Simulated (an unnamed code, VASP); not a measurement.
# AlNi in VASP and in the unnamed code

```
CELL_PARAMETERS angstrom
1.96767 -1.96763 0.00000
2.04263 2.04260 0.00000
0.00000 0.00000 2.90044
ATOMIC_POSITIONS crystal
Al 0.00000 0.00000 0.00000
Ni 0.50000 0.50000 0.50000
```

Change from the starting cell: normal strain along x -0.0367, normal strain along y +0.0000.

Alike in both runs: task single point; functional PBE; k mesh 16 × 16 × 16; occupations gaussian, width 0.15 eV; no spin polarisation.

```csv
,VASP,unnamed code
version,VASP 6.6.1,unnamed code
potentials or method,"VASP PAW PBE potentials, release 64 (Al, Ni)","scalar-relativistic, plane waves, PAW"
plane-wave cutoff (eV),520,520
valence electrons in the cell,13,21
```

```tsv
	VASP	unnamed code	unnamed code less VASP
gap on the k mesh at the Fermi level (eV)	none	none	-
pressure (GPa)	6.5	6.6	+0.09
traceless stress, the component that is largest in VASP (GPa)	-1.90	-1.85	+0.046
```

A gap of «none» marks a metal or a gap that the smearing closes. VASP's potentials hold 13 valence electrons a cell and the unnamed code's 21, so a difference there can come from the potentials and not from the codes. The unnamed code's warnings: near symmetry operations not taken.

Run times:

|  | VASP | unnamed code |
| --- | --- | --- |
| wall time | not given | 36 s |
| run on | 1 core | 2 threads |
| processor | virtual AMD Turin | Arm Neoverse N1 |
| launch command | `mpirun -np 1 vasp_std > vasp.out` | `dft run input.yaml --threads 2 --pin off --max-ram 4096MiB --backend cpu --events-out ev --progress --plain --runs-dir out` |

Each time is that of a single run on a host shared with other jobs, which can slow it. A run may also have computed things that aren't shown. The unnamed code was a development build.
